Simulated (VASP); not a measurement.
# TaN (P-6m2) in VASP: further runs, part 2 of 2

VASP 6.6.1. The steps go on from the part before.

## 3. Elastic constants, PBEsol

INCAR

```
SYSTEM = TaN
PREC     = Accurate       ! precision mode
ENCUT    = 600            ! plane-wave cutoff, eV
EDIFF    = 1E-8           ! SCF threshold, eV
ISMEAR   = -1             ! smearing method
SIGMA    = 0.05           ! smearing width, eV
LREAL    = .False.        ! projectors in reciprocal space
LASPH    = .True.         ! aspherical terms in the spheres
NELM     = 60             ! most SCF steps
ALGO     = Normal         ! electronic algorithm
ISIF     = 3              ! what is computed and relaxed
LWAVE    = .False.        ! write WAVECAR
LCHARG   = .True.         ! write CHGCAR
GGA      = PS             ! functional
IBRION   = 6              ! ionic algorithm
NFREE    = 2            
POTIM    = 0.015          ! step
NSW      = 1              ! ionic steps
```

KPOINTS

```
regular mesh
0
Gamma
  10 10 8
  0 0 0
```

POSCAR

```
TaN
1.0
    2.9380000000      0.0000000000      0.0000000000
   -1.4690000000      2.5443826363      0.0000000000
    0.0000000000      0.0000000000      2.8830000000
Ta N
1 1
Direct
    0.0000000000      0.0000000000      0.5000000000
    0.6666666667      0.3333333333      0.0000000000
```

Potentials or basis: VASP PAW PBE potentials, release 64 (Ta_pv, N).

Run with:

```bash
$ cat potpaw_PBE.64/Ta_pv/POTCAR potpaw_PBE.64/N/POTCAR > POTCAR
$ mpirun -np 1 vasp_std > vasp.out
```

OUTCAR:

```text
SYSTEM = TaN
   PREC = Accurate
   ENCUT = 600
   EDIFF = 1E-8
   ISMEAR = -1
   LREAL = .False.
   LASPH = .True.
   NELM = 60
   ISIF = 3
   GGA = PS
   IBRION = 6
   NFREE = 2
   POTIM = 0.015
   NSW = 1

 ion  position               nearest neighbor table
   1  0.000  0.000  0.500-   2 2.23   2 2.23   2 2.23   2 2.23   2 2.23   2 2.23
   2  0.667  0.333  0.000-   1 2.23   1 2.23   1 2.23   1 2.23   1 2.23   1 2.23

  LATTYP: Found a hexagonal cell.
 ALAT       =     2.9380000000
 C/A-ratio  =     0.9812797822

  Lattice vectors:

 A1 = (   2.9380000000,   0.0000000000,   0.0000000000)
 A2 = (  -1.4690000000,   2.5443826363,   0.0000000000)
 A3 = (   0.0000000000,   0.0000000000,   2.8830000000)

Analysis of symmetry for initial positions (statically):
=====================================================================
 Subroutine PRICEL returns:
 Original cell was already a primitive cell.

 Routine SETGRP: Setting up the symmetry group for a
 hexagonal supercell.

 Subroutine GETGRP returns: Found 12 space group operations
 (whereof 12 operations were pure point group operations)
 out of a pool of 24 trial point group operations.

The static configuration has the point symmetry D_3h.

[... 728 lines left out ...]
  Total       -0.5601675     -0.5601675     -0.5496704      0.0000000      0.0000000      0.0000000
  in kB      -41.6437305    -41.6437305    -40.8633585      0.0000000      0.0000000      0.0000000
  external PRESSURE =     -41.3836065 kB  Pullay stress =       0.0000000 kB
[... 17 lines left out ...]
  FREE ENERGIE OF THE ION-ELECTRON SYSTEM (eV)
  ---------------------------------------------------
  free  energy   TOTEN  =       -23.8032502379 eV

  energy  without entropy=      -23.8027397479  energy(sigma->0) =      -23.80299499

 INTERNAL STRAIN TENSORS FROM STRAINED CELLS
 ============================================

 INTERNAL STRAIN TENSOR FOR ION    1 for displacements in x,y,z  (eV/Angst):
          X           Y           Z          XY          YZ          ZX
  --------------------------------------------------------------------------------
  x     0.00000     0.00000    -0.00000     1.67292    -0.00000     0.00000
  y     1.67732    -1.68057    -0.00000    -0.00005     0.00005     0.00013
  z     0.00000     0.00000     0.00000     0.00000     0.00288     0.00000

 INTERNAL STRAIN TENSORS FROM DISPLACED ATOMS
 ============================================

 INTERNAL STRAIN TENSOR FOR ION    1 for displacements in x,y,z  (eV/Angst):
          X           Y           Z          XY          YZ          ZX
  --------------------------------------------------------------------------------
  x     0.00000    -0.00000     0.00000     1.76362     0.00000     0.00000
  y     1.76362    -1.76362     0.00000     0.00000     0.00000     0.00000
  z     0.00000     0.00000     0.00000     0.00000     0.00000     0.00000

 INTERNAL STRAIN TENSOR FOR ION    2 for displacements in x,y,z  (eV/Angst):
          X           Y           Z          XY          YZ          ZX
  --------------------------------------------------------------------------------
  x     0.00000     0.00000     0.00000    -1.76201     0.00000     0.00000
  y    -1.76201     1.76201     0.00000     0.00000     0.00000     0.00000
  z     0.00000     0.00000     0.00000     0.00000     0.00000     0.00000

 Eigenvectors and eigenvalues of the dynamical matrix
 ----------------------------------------------------

   1 f  =   16.135413 THz   101.381792 2PiTHz  538.219453 cm-1    66.730677 meV
             X         Y         Z           dx          dy          dz
      0.000000  0.000000  1.441500    -0.000000    0.000000   -0.268042
      1.469000  0.848128  0.000000     0.000000    0.000000    0.963407
[... 21 lines left out ...]
   6 f/i=    0.000871 THz     0.005474 2PiTHz    0.029061 cm-1     0.003603 meV
             X         Y         Z           dx          dy          dz
      0.000000  0.000000  1.441500     0.000000    0.000000    0.963407
      1.469000  0.848128  0.000000    -0.000000    0.000000    0.268042

--------------------------------------------------------------------------------------------------------

 ELASTIC MODULI CONTR FROM IONIC RELAXATION (kBar)
 Direction    XX          YY          ZZ          XY          YZ          ZX
 --------------------------------------------------------------------------------
 XX         -17.6656     17.6656      0.0000     -0.0000      0.0000      0.0000
 YY          17.6656    -17.6656      0.0000      0.0000      0.0000      0.0000
 ZZ           0.0000      0.0000      0.0000      0.0000      0.0000      0.0000
 XY          -0.0000      0.0000      0.0000    -17.6656      0.0000      0.0000
 YZ           0.0000      0.0000      0.0000      0.0000      0.0000      0.0000
 ZX           0.0000      0.0000      0.0000      0.0000      0.0000      0.0000
 --------------------------------------------------------------------------------

 TOTAL ELASTIC MODULI (kBar)
 Direction    XX          YY          ZZ          XY          YZ          ZX
 --------------------------------------------------------------------------------
 XX        6494.2823   2109.8785   1510.4612     -0.0000      0.0000     -0.0000
 YY        2109.8785   6494.2823   1510.4612      0.0000      0.0000      0.0000
 ZZ        1510.4612   1510.4612   8337.3479      0.0000     -0.0000      0.0000
 XY          -0.0000      0.0000      0.0000   2192.2019      0.0000      0.0000
 YZ           0.0000      0.0000     -0.0000      0.0000   2451.2210      0.0000
 ZX          -0.0000      0.0000      0.0000      0.0000      0.0000   2451.2202
 --------------------------------------------------------------------------------
```

OSZICAR:

```text
N       E                     dE             d eps       ncg     rms          rms(c)
DAV:   1     0.101830139711E+03    0.10183E+03   -0.10158E+04  1680   0.156E+03
DAV:   2    -0.218582311457E+02   -0.12369E+03   -0.11776E+03  1912   0.369E+02
DAV:   3    -0.260914559637E+02   -0.42332E+01   -0.41537E+01  2084   0.677E+01
[... 250 lines left out ...]
DAV:   4    -0.238032531058E+02    0.12082E-05   -0.18956E-04  2720   0.126E-01    0.209E-02
DAV:   5    -0.238032511482E+02    0.19576E-05   -0.49828E-06  2612   0.272E-02    0.117E-02
DAV:   6    -0.238032502716E+02    0.87661E-06   -0.12845E-06  2572   0.136E-02    0.168E-03
DAV:   7    -0.238032502425E+02    0.29043E-07   -0.20267E-07  2688   0.474E-03    0.587E-04
DAV:   8    -0.238032502379E+02    0.46314E-08   -0.15549E-08  2104   0.130E-03
  21 F= -.23803250E+02 E0= -.23802995E+02  d E =-.510490E-03
```

stdout:

```text
POSCAR found type information on POSCAR TaN
 POSCAR found :  2 types and       2 ions
 scaLAPACK will be used
 -----------------------------------------------------------------------------
|                                                                             |
|                                                                             |
|     You enforced a specific xc type in the INCAR file but a different       |
|     I HOPE YOU KNOW WHAT YOU ARE DOING!                                     |
[... 40 lines left out ...]
 Finite differences progress:
 bond charge predicted
 Finite differences progress:
 bond charge predicted
 Finite differences progress:
 bond charge predicted
 Finite differences progress:
 bond charge predicted
 Finite differences progress:
 bond charge predicted
 Finite differences progress:
 bond charge predicted
 Finite differences progress:
```

Run time: 3.2 min. Hardware: 1 thread of Intel Xeon 6975P-C (Granite Rapids), shared host; peak memory 0.3 GiB.

What came out:

| Quantity | Value |
| --- | --- |
| Voigt bulk modulus | 347 GPa |
| Highest phonon frequency at Γ, LO-TO splitting left out | 538 cm⁻¹ |

Phonon frequencies in cm⁻¹ (negative: imaginary):
```tsv
q point	frequencies
(0.000, 0.000, 0.000)	0 0 0 523 523 538
```

Elastic tensor in Voigt notation (GPa, in the Cartesian axes of the cell as first typed):
```
645 207 147   0   0   0
207 645 147   0   0   0
147 147 830   0   0   0
  0   0   0 245   0   0
  0   0   0   0 245   0
  0   0   0   0   0 219
```

Clamped-ion elastic tensor (GPa):
```
647 205 147   0   0   0
205 647 147   0   0   0
147 147 830   0   0   0
  0   0   0 245   0   0
  0   0   0   0 245   0
  0   0   0   0   0 221
```

Pressure term: the cell is under a tension of 4.2 GPa (a pressure of −4.2 GPa), the mean of the first three numbers on OUTCAR's first "in kB" line. That line isn't among those quoted here. VASP's IBRION = 6 tables leave the pressure out of the nine constants of the upper-left block (C11, C12, …, C33). This is a convention, and it matters only for a stressed cell: the moduli and the test of stability need the slopes of stress against strain, which include it. So 4.2 GPa was taken from those nine, and the others, such as C44, are unchanged. That makes C11 645 GPa in place of 649, and the Voigt bulk modulus 347 GPa in place of 351. The table in the OUTCAR excerpt is as VASP printed it.

Caveat: the cell is under stress, which shifts elastic constants; the PAW data sets were made with another functional, which shifts forces and pressure a little; spin-orbit coupling is left out, which moves the levels of the heavy elements.

## 4. Density of states, PBEsol

POSCAR is that of step 3.

INCAR.step1

```
PREC     = Accurate       # precision mode
ENCUT    = 520            # plane-wave cutoff, eV
EDIFF    = 1E-6           # SCF threshold, eV
ISMEAR   = -1             # smearing method
SIGMA    = 0.05           # smearing width, eV
LREAL    = False          # projectors in reciprocal space
LASPH    = True           # aspherical terms in the spheres
NELM     = 80             # most SCF steps
ALGO     = Normal         # electronic algorithm
ISIF     = 2              # what is computed and relaxed
LWAVE    = False          # write WAVECAR
LCHARG   = True           # write CHGCAR
LMAXMIX  = 4              # l up to which the mixer works
GGA      = PS             # functional
NBANDS   = 15             # bands
```

KPOINTS.step1

```
Automatic mesh
0
Gamma
  10 10 9
```

INCAR.step2

```
PREC     = Accurate       # precision mode
ENCUT    = 520            # plane-wave cutoff, eV
EDIFF    = 1E-6           # SCF threshold, eV
ISMEAR   = -5             # smearing method
SIGMA    = 0.05           # smearing width, eV
LREAL    = False          # projectors in reciprocal space
LASPH    = True           # aspherical terms in the spheres
NELM     = 80             # most SCF steps
ALGO     = Normal         # electronic algorithm
ISIF     = 2              # what is computed and relaxed
LWAVE    = False          # write WAVECAR
LCHARG   = False          # write CHGCAR
LMAXMIX  = 4              # l up to which the mixer works
GGA      = PS             # functional
LORBIT   = 11             # projections on sites
NEDOS    = 1001           # points of the DOS
ICHARG   = 11             # starting density
```

KPOINTS.step2

```
Automatic mesh
0
Gamma
  15 15 14
```

Potentials or basis: VASP PAW PBE potentials, release 64 (Ta_pv, N).

Run with:

```bash
$ cat potpaw_PBE.64/Ta_pv/POTCAR potpaw_PBE.64/N/POTCAR > POTCAR
$ cp INCAR.step1 INCAR
$ cp KPOINTS.step1 KPOINTS
$ mpirun -np 1 vasp_std > vasp.out
$ cp INCAR.step2 INCAR
$ cp KPOINTS.step2 KPOINTS
$ mpirun -np 1 vasp_std > vasp.out
```

OUTCAR:

```text
PREC = Accurate
   ENCUT = 520
   EDIFF = 1E-6
   ISMEAR = -5
   LREAL = False
   LASPH = True
   NELM = 80
   ISIF = 2
   GGA = PS
   LORBIT = 11
   ICHARG = 11

 ion  position               nearest neighbor table
   1  0.000  0.000  0.500-   2 2.23   2 2.23   2 2.23   2 2.23   2 2.23   2 2.23
   2  0.667  0.333  0.000-   1 2.23   1 2.23   1 2.23   1 2.23   1 2.23   1 2.23

  LATTYP: Found a hexagonal cell.
[... 559 lines left out ...]
  -------------------------------------------------------------------------------------
  Total       -0.5404819     -0.5404819     -0.5631236      0.0000000      0.0000000     -0.0000000
  in kB      -40.1802691    -40.1802691    -41.8634915      0.0000000      0.0000000     -0.0000000
  external PRESSURE =     -40.7413432 kB  Pullay stress =       0.0000000 kB

 VOLUME and BASIS-vectors are now :
 -----------------------------------------------------------------------------
  energy-cutoff  :      520.00
  volume of cell :       21.55
      direct lattice vectors                 reciprocal lattice vectors
     2.938000000  0.000000000  0.000000000     0.340367597  0.196511324  0.000000000
    -1.469000000  2.544382636  0.000000000     0.000000000  0.393022648  0.000000000
     0.000000000  0.000000000  2.883000000     0.000000000  0.000000000  0.346860909

 POSITION                                       TOTAL-FORCE (eV/Angst)
 -----------------------------------------------------------------------------------
      0.00000      0.00000      1.44150        -0.000000      0.000000      0.000000
      1.46900      0.84813      0.00000         0.000000     -0.000000      0.000000
 -----------------------------------------------------------------------------------
    total drift:                               -0.000264      0.000153      0.000000

  FREE ENERGIE OF THE ION-ELECTRON SYSTEM (eV)
  ---------------------------------------------------
  free  energy   TOTEN  =       -23.8025618000 eV

  energy  without entropy=      -23.8025618000  energy(sigma->0) =      -23.80256180

 total charge

# of ion       s       p       d       tot
------------------------------------------
    1        0.305   6.267   2.437   9.009
    2        1.221   2.492   0.000   3.713
--------------------------------------------------
tot          1.526   8.759   2.437  12.721
```

OUTCAR.step1:

```text
PREC = Accurate
   ENCUT = 520
   EDIFF = 1E-6
   ISMEAR = -1
   LREAL = False
[... 655 lines left out ...]
      0.00000      0.00000      1.44150        -0.000000      0.000000      0.000000
      1.46900      0.84813      0.00000         0.000000      0.000000      0.000000
 -----------------------------------------------------------------------------------
    total drift:                               -0.000000      0.000000      0.000000

  FREE ENERGIE OF THE ION-ELECTRON SYSTEM (eV)
  ---------------------------------------------------
  free  energy   TOTEN  =       -23.8034319765 eV

  energy  without entropy=      -23.8031032094  energy(sigma->0) =      -23.80326759
```

OSZICAR.step1:

```text
N       E                     dE             d eps       ncg     rms          rms(c)
DAV:   1     0.916053850121E+02    0.91605E+02   -0.88093E+03  2108   0.112E+03
DAV:   2    -0.230904758608E+02   -0.11470E+03   -0.10846E+03  2499   0.305E+02
DAV:   3    -0.261283298672E+02   -0.30379E+01   -0.30265E+01  2471   0.478E+01
DAV:   4    -0.261407083333E+02   -0.12378E-01   -0.12375E-01  2674   0.334E+00
DAV:   5    -0.261407818063E+02   -0.73473E-04   -0.73468E-04  2492   0.240E-01    0.238E+01
DAV:   6    -0.239047360535E+02    0.22360E+01   -0.35206E+00  2731   0.224E+01    0.102E+01
DAV:   7    -0.238399553550E+02    0.64781E-01   -0.58292E-01  2310   0.584E+00    0.693E+00
DAV:   8    -0.238111758095E+02    0.28780E-01   -0.15386E-01  2611   0.326E+00    0.145E+00
DAV:   9    -0.238035559584E+02    0.76199E-02   -0.16750E-02  2310   0.106E+00    0.209E-01
DAV:  10    -0.238035123074E+02    0.43651E-04   -0.11366E-03  2632   0.398E-01    0.851E-02
DAV:  11    -0.238034313493E+02    0.80958E-04   -0.96922E-05  2436   0.109E-01    0.103E-02
DAV:  12    -0.238034320583E+02   -0.70903E-06   -0.13175E-05  2233   0.316E-02    0.509E-03
DAV:  13    -0.238034319765E+02    0.81801E-07   -0.31815E-08  1134   0.182E-03
   1 F= -.23803432E+02 E0= -.23803268E+02  d E =-.328767E-03
```

Run time: 32 s. Hardware: 1 thread of Intel Xeon 6975P-C (Granite Rapids), shared host; peak memory 0.18 GiB.

What came out:

* Valence electrons inside the program's atomic spheres: Ta 9.01; N 3.71

Levels at points of the mesh, in eV from the Fermi level:
| k point | band 4 | band 5 | band 6 | band 7 | band 8 | band 9 | band 10 | band 11 | band 12 |
| --- | --- | --- | --- | --- | --- | --- | --- | --- | --- |
| (0.00, 0.00, 0.00) | -17.72 | -4.54 | -4.54 | -4.21 | -2.89 | 2.23 | 3.62 | 3.62 | 4.00 |
| (0.00, 0.00, 0.50) | -15.03 | -9.37 | -3.73 | -3.73 | -0.09 | -0.09 | 2.46 | 3.32 | 3.32 |

Caveat: the PAW data sets were made with another functional, which shifts forces and pressure a little; spin-orbit coupling is left out, which moves the levels of the heavy elements; tetrahedron occupations give inexact forces and stress in metals.
